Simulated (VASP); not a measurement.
# BaO (Fm-3m) in VASP: single point with PBEsol

Aim: the single point of BaO with PBEsol.

All numbers are computed with VASP 6.6.1; they aren't measurements. Logs are shortened: lines on timing, memory, paths and dates and some standing lists are left out, and cuts for length are marked.

## (1) The cell of the first run

Symmetry: Fm-3m, No. 225, cubic system. Conventional cell: a = 5.500 Å, b = 5.500 Å, c = 5.500 Å, α = 90.00°, β = 90.00°, γ = 90.00°. Within 3.6 Å of Ba (site symmetry m-3m) lie 6 O at 2.75 Å. Within 3.6 Å of O (site symmetry m-3m) lie 6 Ba at 2.75 Å.

## (2) Single point, PBEsol

The input, INCAR:

```
SYSTEM = BaO
ALGO = Normal ; EDIFF = 1E-6
ENCUT = 600 ; GGA = PS
GGA_COMPAT = .FALSE. ; ISIF = 2
ISMEAR = -1 ; LASPH = .TRUE.
LCHARG = .FALSE. ; LREAL = .FALSE.
LWAVE = .FALSE. ; NBANDS = 15
NELM = 120 ; PREC = Accurate
SIGMA = 0.01
```

The input, KPOINTS:

```
k-points
0
G
  7 7 7
  0 0 0
```

The input, POSCAR:

```
BaO
1.0
    0.0000000000      2.7500000000      2.7500000000
    2.7500000000      0.0000000000      2.7500000000
    2.7500000000      2.7500000000      0.0000000000
Ba O
1 1
Direct
    0.0000000000      0.0000000000      0.0000000000
    0.5000000000      0.5000000000      0.5000000000
```

Potentials or basis: VASP PAW PBE potentials, release 64 (Ba_sv, O).

Command:

```
> cat potpaw_PBE.64/Ba_sv/POTCAR potpaw_PBE.64/O/POTCAR > POTCAR
> mpirun -np 1 vasp_std > vasp.out
```

OUTCAR:

```text
SYSTEM = BaO
   EDIFF = 1E-6
   ENCUT = 600
   GGA = PS
   ISIF = 2
   ISMEAR = -1
   LASPH = .TRUE.
   LREAL = .FALSE.
   NELM = 120
   PREC = Accurate

 ion  position               nearest neighbor table
   1  0.000  0.000  0.000-   2 2.75   2 2.75   2 2.75   2 2.75   2 2.75   2 2.75
   2  0.500  0.500  0.500-   1 2.75   1 2.75   1 2.75   1 2.75   1 2.75   1 2.75

  LATTYP: Found a face centered cubic cell.
 ALAT       =     5.5000000000

  Lattice vectors:

 A1 = (   0.0000000000,   2.7500000000,   2.7500000000)
 A2 = (   2.7500000000,   0.0000000000,   2.7500000000)
 A3 = (   2.7500000000,   2.7500000000,   0.0000000000)

Analysis of symmetry for initial positions (statically):
=====================================================================
 Subroutine PRICEL returns:
 Original cell was already a primitive cell.

 Routine SETGRP: Setting up the symmetry group for a
 face centered cubic supercell.

 Subroutine GETGRP returns: Found 48 space group operations
 (whereof 48 operations were pure point group operations)
 out of a pool of 48 trial point group operations.

The static configuration has the point symmetry O_h .

Analysis of symmetry for dynamics (positions and initial velocities):
=====================================================================
 Subroutine PRICEL returns:
 Original cell was already a primitive cell.

 Routine SETGRP: Setting up the symmetry group for a
 face centered cubic supercell.

 Subroutine GETGRP returns: Found 48 space group operations
 (whereof 48 operations were pure point group operations)
 out of a pool of 48 trial point group operations.

The dynamic configuration has the point symmetry O_h .

 Subroutine INISYM returns: Found 48 space group operations
 (whereof 48 operations are pure point group operations),
 and found     1 'primitive' translations

----------------------------------------------------------------------------------------

                                     Primitive cell

  volume of cell :      41.5938

  direct lattice vectors                    reciprocal lattice vectors
     0.000000000  2.750000000  2.750000000    -0.181818182  0.181818182  0.181818182
     2.750000000  0.000000000  2.750000000     0.181818182 -0.181818182  0.181818182
     2.750000000  2.750000000  0.000000000     0.181818182  0.181818182 -0.181818182

  length of vectors
     3.889087297  3.889087297  3.889087297     0.314918329  0.314918329  0.314918329

  position of ions in fractional coordinates (direct lattice)
     0.000000000  0.000000000  0.000000000
     0.500000000  0.500000000  0.500000000

  ion indices of the primitive-cell ions
   primitive index   ion index
                 1           1
                 2           2

----------------------------------------------------------------------------------------

 KPOINTS: k-points

Automatic generation of k-mesh.
 Grid dimensions read from file:
 generate k-points for:    7    7    7

 Generating k-lattice:

  Cartesian coordinates                     Fractional coordinates (reciprocal lattice)
    -0.025974026  0.025974026  0.025974026     0.142857143  0.000000000  0.000000000
     0.025974026 -0.025974026  0.025974026     0.000000000  0.142857143  0.000000000
     0.025974026  0.025974026 -0.025974026     0.000000000  0.000000000  0.142857143

  Length of vectors
     0.044988333  0.044988333  0.044988333

  Shift w.r.t. Gamma in fractional coordinates (k-lattice)
     0.000000000  0.000000000  0.000000000

 Subroutine IBZKPT returns following result:
 ===========================================

 Found     20 irreducible k-points:

 Following reciprocal coordinates:
            Coordinates               Weight
  0.000000  0.000000  0.000000      1.000000
  0.142857  0.000000  0.000000      8.000000
  0.285714  0.000000  0.000000      8.000000
  0.428571  0.000000  0.000000      8.000000
  0.142857  0.142857  0.000000      6.000000
  0.285714  0.142857  0.000000     24.000000
[... 12 lines left out ...]
 -0.428571  0.428571  0.142857     24.000000
 -0.285714  0.428571  0.142857     24.000000
   k-points           NKPTS =     20   k-points in BZ     NKDIM =     20   number of bands    NBANDS=     15
   number of dos      NEDOS =    301   number of ions     NIONS =      2
   total plane-waves  NPLWV =  32768
   dimension x,y,z NGX =    32 NGY =   32 NGZ =   32
   dimension x,y,z NGXF=    64 NGYF=   64 NGZF=   64
   ions per type =               1   1
   NGX,Y,Z   is equivalent  to a cutoff of  13.68, 13.68, 13.68 a.u.
   NGXF,Y,Z  is equivalent  to a cutoff of  27.36, 27.36, 27.36 a.u.
 SYSTEM =  BaO
   PREC   = accura    normal or accurate (medium, high low for compatibility)
   ISTART =      0    job   : 0-new  1-cont  2-samecut
   ICHARG =      2    charge: 1-file 2-atom 10-const
   ISPIN  =      1    spin polarized calculation?
   LNONCOLLINEAR =      F non collinear calculations
   LSORBIT =      F    spin-orbit coupling
   LASPH  =      T    aspherical Exc in radial PAW
   ENCUT  =  600.0 eV  44.10 Ry    6.64 a.u.   7.77  7.77  7.77*2*pi/ulx,y,z
   NELM   =    120;   NELMIN=  2; NELMDL= -5     # of ELM steps
   EDIFF  = 0.1E-05   stopping-criterion for ELM
   LREAL  =      F    real-space projection
   EDIFFG = 0.1E-04   stopping-criterion for IOM
   NSW    =      0    number of steps for IOM
   IBRION =     -1    ionic relax: 0-MD 1-quasi-New 2-CG
   NFREE  =      0    steps in history (QN), initial steepest desc. (CG)
   ISIF   =      2    stress and relaxation
   ISYM   =      2    0-nonsym 1-usesym 2-fastsym
   POTIM  = 0.5000    time-step for ionic-motion
   TEBEG  =    0.0;   TEEND  =   0.0 temperature during run
   PSTRESS=    0.0 pullay stress
   NELECT =      16.0000    total number of electrons
   NUPDOWN=      -1.0000    fix difference up-down
   EMIN   =  10.00;   EMAX   =-10.00  energy-range for DOS
   EFERMI =   0.00;   METHOD = LEGACY
   ISMEAR =    -1;   SIGMA  =   0.01  broadening in eV -4-tet -1-fermi 0-gaus
   EFERMI_NEDOS =   21; number of points for ismear=-14 and -15
   IALGO  =     38    algorithm
   IMIX   =      4    mixing-type and parameters
     AMIX     =   0.40;   BMIX     =  1.00
     AMIX_MAG =   1.60;   BMIX_MAG =  1.00
  volume/ion in A,a.u.               =      20.80       140.34
  Fermi-wavevector in a.u.,A,eV,Ry     =   1.190617  2.249940 19.287200  1.417569
  Thomas-Fermi vector in A             =   2.326698
   LORBIT       =      0    0 simple, 1 ext, 2 COOP (PROOUT), +10 PAW based schemes
   GGA     = PS    functional components
   LHFCALC =     F    Hartree Fock is set to
   AEXX    =    0.0000 exact exchange contribution
   IVDW    =     0    specifies the selected vdW correction
   LEPSILON=     F    determine dielectric tensor
   LRPA    =     F    only Hartree local field effects (RPA)
 non-spin polarized calculation
  energy-cutoff  :      600.00
  volume of cell :       41.59
 maximum number of plane-waves:      1411
   NGX = 15   NGY = 15   NGZ = 15

 number of electron      15.9999997 magnetization

 Free energy of the ion-electron system (eV)
  ---------------------------------------------------
  ext. energy  EPLUGINS =         0.00000000
  ---------------------------------------------------
  free energy    TOTEN  =       -12.39738305 eV

  energy without entropy =      -12.39738305  energy(sigma->0) =      -12.39738305

 E-fermi :   2.0543     XC(G=0):  -9.9534

 val. band max:        1.8022161919   @ k =  -0.4286   0.4286   0.0000
 cond. band min:       3.7361728441   @ k =   0.4286   0.4286   0.0000
 fundamental gap:      1.9339566522
 Fermi energy:         2.0542843554

 k-point     1 :       0.0000    0.0000    0.0000
  band No.  band energies     occupation
      1     -23.9908      2.00000
      2     -13.1374      2.00000
      3      -8.4367      2.00000
      4      -8.4367      2.00000
      5      -8.4367      2.00000
      6       1.4463      2.00000
      7       1.4463      2.00000
      8       1.4463      2.00000
      9       5.3100      0.00000
     10       6.4738      0.00000
     11       6.4738      0.00000
     12       6.4738      0.00000
     13       8.8159      0.00000
     14       8.8159      0.00000
     15      11.6224      0.00000

 k-point     2 :       0.1429    0.0000    0.0000
  band No.  band energies     occupation
      1     -23.9390      2.00000
      2     -13.2875      2.00000
      3      -8.4853      2.00000
      4      -8.4617      2.00000
      5      -8.4617      2.00000
      6       1.0019      2.00000
      7       1.1773      2.00000
      8       1.1773      2.00000
      9       6.0998      0.00000
     10       6.3718      0.00000
     11       6.8633      0.00000
     12       6.8633      0.00000
     13       9.3529      0.00000
     14       9.3529      0.00000
     15      12.8968      0.00000

 k-point     3 :       0.2857    0.0000    0.0000
  band No.  band energies     occupation
      1     -23.8187      2.00000
      2     -13.6259      2.00000
      3      -8.5843      2.00000
      4      -8.5159      2.00000
      5      -8.5159      2.00000
      6       0.2579      2.00000
      7       0.6580      2.00000
      8       0.6580      2.00000
      9       6.2954      0.00000
     10       7.8778      0.00000
     11       7.8778      0.00000
     12       8.0962      0.00000
     13      10.6213      0.00000
     14      10.6213      0.00000
     15      15.3184      0.00000
[... 271 lines left out ...]
 k-point    19 :      -0.4286    0.4286    0.1429
  band No.  band energies     occupation
      1     -23.6377      2.00000
      2     -13.5119      2.00000
      3      -9.7236      2.00000
      4      -9.2465      2.00000
      5      -8.7126      2.00000
      6       0.8299      2.00000
      7       1.5082      2.00000
      8       1.5626      2.00000
      9       4.7453      0.00000
     10       8.3323      0.00000
     11       8.7486      0.00000
     12      11.2857      0.00000
     13      11.3259      0.00000
     14      13.5945      0.00000
     15      14.4531      0.00000

 k-point    20 :      -0.2857    0.4286    0.1429
  band No.  band energies     occupation
      1     -23.6275      2.00000
      2     -13.5838      2.00000
      3      -9.6631      2.00000
      4      -9.3504      2.00000
      5      -8.5547      2.00000
      6       0.4330      2.00000
      7       1.3517      2.00000
      8       1.6422      2.00000
      9       5.9328      0.00000
     10       7.0809      0.00000
     11       8.9346      0.00000
     12      11.1609      0.00000
     13      11.7201      0.00000
     14      13.5244      0.00000
     15      15.3947      0.00000

------------------------ aborting loop because EDIFF is reached ----------------------------------------

  FORCE on cell =-STRESS in cart. coord.  units (eV):
  Direction    XX          YY          ZZ          XY          YZ          ZX
  --------------------------------------------------------------------------------------
  -------------------------------------------------------------------------------------
  Total        0.3558856      0.3558856      0.3558856      0.0000000      0.0000000     -0.0000000
  in kB       13.7085941     13.7085941     13.7085941      0.0000000      0.0000000     -0.0000000
  external PRESSURE =      13.7085941 kB  Pullay stress =       0.0000000 kB

 VOLUME and BASIS-vectors are now :
 -----------------------------------------------------------------------------
  energy-cutoff  :      600.00
  volume of cell :       41.59
      direct lattice vectors                 reciprocal lattice vectors
     0.000000000  2.750000000  2.750000000    -0.181818182  0.181818182  0.181818182
     2.750000000  0.000000000  2.750000000     0.181818182 -0.181818182  0.181818182
     2.750000000  2.750000000  0.000000000     0.181818182  0.181818182 -0.181818182

 POSITION                                       TOTAL-FORCE (eV/Angst)
 -----------------------------------------------------------------------------------
      0.00000      0.00000      0.00000         0.000000      0.000000      0.000000
      2.75000      2.75000      2.75000         0.000000     -0.000000      0.000000
 -----------------------------------------------------------------------------------
    total drift:                                0.000000     -0.000000      0.000000

  FREE ENERGIE OF THE ION-ELECTRON SYSTEM (eV)
  ---------------------------------------------------
  free  energy   TOTEN  =       -12.3973830537 eV

  energy  without entropy=      -12.3973830537  energy(sigma->0) =      -12.39738305
```

Wall time 25 s (1 thread of Intel Xeon 8259CL, shared host); peak memory 0.15 GiB.

What came out:

```
Free energy            : -12.3974 eV
Pressure               : 1.4 GPa
Band gap on the k mesh : 1.93 eV (least direct gap 2.10 eV)
```

Caveat: the PAW data sets were made with another functional, which shifts forces and pressure a little; spin-orbit coupling is left out, which moves the levels of the heavy elements; an odd mesh through Γ misses points on the zone boundary, where band edges can lie.
